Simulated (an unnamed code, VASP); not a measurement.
## Two plane-wave programs on Ir

```xyz
2
Lattice="2.7449 0.0000 0.0000 -1.3724 2.3771 0.0000 0.0000 0.0000 4.4467" Properties=species:S:1:pos:R:3 pbc="T T T"
Ir   -0.1647    1.4897    0.8449
Ir    1.5371    0.8875    3.6018
```

Change from the starting cell: shortest bond scaled by 0.76, PAW files.

Alike in both runs: task single point; functional PBEsol; k mesh 13 × 13 × 7; occupations fermi-dirac, width 0.05 eV; no spin polarisation.

```csv
,VASP,unnamed code
version,VASP 6.6.1,unnamed code
potentials or method,"VASP PAW PBE potentials, release 64 (Ir_sv_GW)","PAW with the unnamed code's default frozen-core files, scalar-relativistic"
plane-wave cutoff (eV),560,420
valence electrons in the cell,34,34
```

The unnamed code gave:

| Property | Result |
| --- | --- |
| pressure (GPa) | 65.6 |
| traceless stress, the component that is largest in VASP (GPa) | 51.86 |
| rms of the force components (eV/Å) | 9.042 |

Problem. Which values does VASP return?

Solution. Pressure (GPa): 64.4; traceless stress, the component that is largest in VASP (GPa): 52.44; rms of the force components (eV/Å): 9.116.

VASP's potentials were made for PBE, not for PBEsol. Atom by atom the forces differ by 0.075 eV/Å (rms over components). Both programs put the cell under a high pressure, so it lies far from rest at this level. The functional is the same, so the differences come from potentials, cutoffs and numerics.

Neither program's run includes spin-orbit coupling. Noted on VASP's run: the cell as given lies far from equilibrium.

Cost of the runs:

|  | VASP | unnamed code |
| --- | --- | --- |
| wall time | not given | 3.7 s |
| run on | 1 core | 1 thread |
| processor | Intel Xeon Platinum 8375C (Ice Lake) | AMD EPYC 9R45 (Zen 5) |
| launch command | `mpirun -np 1 vasp_std > vasp.out` | `dft run input.yaml --threads 1 --pin off --max-ram 2048MiB --backend cpu --events-out ev --progress --plain --runs-dir out` |

Each run was timed once on a host shared with other jobs, which can slow it. A run may also have computed things that aren't shown. The unnamed code was a development build. These times show the scale of the cost.
